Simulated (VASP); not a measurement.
Set up this calculation in VASP 6.6.1, as the native input.

```yaml
Task: electric field gradients
Functional: PBE
Potentials_or_basis: VASP PAW PBE potentials, release 64 (Na_pv)
Cutoff: 520 eV
k_mesh: 10 × 10 × 10
Occupations: fermi-dirac, width 0.03 eV
Spin: no spin polarisation
Dipole_correction: no
Further_INCAR_settings: ALGO = Normal; EDIFF = 1e-08; NBANDS = 14
```

The structure of Na lies in POSCAR:

```
Na
1.0
    0.0000000000      3.7107174696      3.7107174696
    3.7107174696      0.0000000000      3.7107174696
    3.7107174696      3.7107174696      0.0000000000
Na
2
Direct
    0.0000000000      0.0000000000      0.0000000000
    0.2500000000      0.2500000000      0.2500000000
```

This isn't the form of Na at room conditions, which is bcc.

The input as run:

INCAR

```
ALGO = Normal
EDIFF = 1E-8
ENCUT = 520
GGA = PE
ISIF = 2
ISMEAR = -1
LASPH = T
LCHARG = F
LEFG = T
LREAL = F
LWAVE = F
NBANDS = 14
NELM = 80
PREC = Accurate
SIGMA = 0.03
```

KPOINTS

```
k-points
0
Gamma
  10 10 10
```

Potentials or basis: VASP PAW PBE potentials, release 64 (Na_pv).

Launch:

```console
$ cat potpaw_PBE.64/Na_pv/POTCAR > POTCAR
$ mpirun -np 1 vasp_std > vasp.out
```

It gave:

```json
{
 "Pressure": "0.2 GPa",
 "Band gap on the k mesh": "zero (bands 7 and 8 overlap by 0.74 eV)",
 "Largest electric field gradient by atom": "under 0.05 V/Å² on every atom"
}
```

Run time: 42 s on 1 thread of Oxide Virtual Turin-like Processor, on a shared host, peak memory 0.21 GiB.
